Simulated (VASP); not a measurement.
Input of a VASP 6.6.1 run:

Contents of INCAR:

```
  PREC = Accurate
  ENCUT = 520
  EDIFF = 1E-6
  ISMEAR = 0
  SIGMA = 0.01
  LREAL = False
  LASPH = True
  NELM = 120
  ALGO = Normal
  ISIF = 2
  LWAVE = False
  LCHARG = False
  LDIPOL = True
  IDIPOL = 3
  DIPOL = 0.5 0.5 0.312
  GGA = PE
  NBANDS = 20
  GGA_COMPAT = False
  NELMDL = -8
```

File KPOINTS:

```
regular mesh
0
Gamma
  3 3 1
```

The input POSCAR:

```
SnO2
1.0
    3.0620983143      0.0000000000      0.0000000000
   -1.5310491572      2.6518549290      0.0000000000
    0.0000000000      0.0000000000     28.8864204808
Sn O
1 2
Direct
    0.3333333333      0.6666666667      0.3115650832
    0.6666666667      0.3333333333      0.3533667837
    0.6666666667      0.3333333333      0.2697633827
```

Potentials or basis: VASP PAW PBE potentials, release 64 (Sn_d, O).

The run is started by

```sh
$ cat potpaw_PBE.64/Sn_d/POTCAR potpaw_PBE.64/O/POTCAR > POTCAR
$ mpirun -np 1 vasp_std > vasp.out
```

Q: Predict the largest force.

A: 0.800 eV/Å.

Q: What does it give for the band gap on the k mesh?

A: 0.60 eV (least direct gap 1.33 eV).

Forces on the atoms (eV/Å):
```
Sn   0.000  0.000  0.000
O    0.000  0.000  0.800
O    0.000  0.000 -0.800
```

Caveat: the k points lie up to 0.79 Å⁻¹ apart; semilocal functionals underestimate gaps, and a narrow one can read as zero; spin-orbit coupling is left out, which moves the levels of the heavy elements.

The PBE single point behind this (3 atoms in its input) took 21 s (wall time) on one MPI rank of Intel Xeon Platinum 8375C (Ice Lake). The host was shared with other jobs.
